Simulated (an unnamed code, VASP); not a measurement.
Two plane-wave programs on LuBe3

```xyz
4
Lattice="3.8408 0.0000 0.0000 0.0000 3.8408 0.0000 0.0000 0.0000 3.8408" Properties=species:S:1:pos:R:3 pbc="T T T"
Lu    0.0000    0.0000    0.0000
Be    0.0000    1.9204    1.9204
Be    1.9204    0.0000    1.9204
Be    1.9204    1.9204    0.0000
```

Change from the starting cell: species swapped into the YPd3 type (Pm-3m, No. 221).

Alike in both runs: functional PBE; k mesh 6 × 6 × 6; occupations gaussian, width 0.1 eV; no spin polarisation.

The unnamed code relaxed the structure, and its values are those at the end. VASP's run is a single point on that final structure, the one shown.

|  | VASP | unnamed code |
| --- | --- | --- |
| version | VASP 6.6.1 | unnamed code |
| potentials or method | VASP PAW PBE potentials, release 64 (Lu, Be) | scalar-relativistic, plane waves, PAW |
| plane-wave cutoff (eV) | 520 | 420 |
| valence electrons in the cell | 31 | 31 |

```tsv
	VASP	unnamed code	unnamed code less VASP
gap on the k mesh at the Fermi level (eV)	none	none	-
pressure (GPa)	0.2	-0.1	-0.25
```

A gap of «none» marks a metal or a gap that the smearing closes.

Spin-orbit coupling is off throughout.

Run times:

- unnamed code: 7.2 s of wall time on 1 thread of an Arm Neoverse V2, started by `dft run input.yaml --threads 1 --pin off --max-ram 2560MiB --backend cpu --events-out ev --progress --plain --runs-dir out`.

Each run was timed once on a shared host, so it is rough. The unnamed code's time covers its whole relaxation, of 5 steps. The unnamed code was a development build. These times show the scale of the cost.
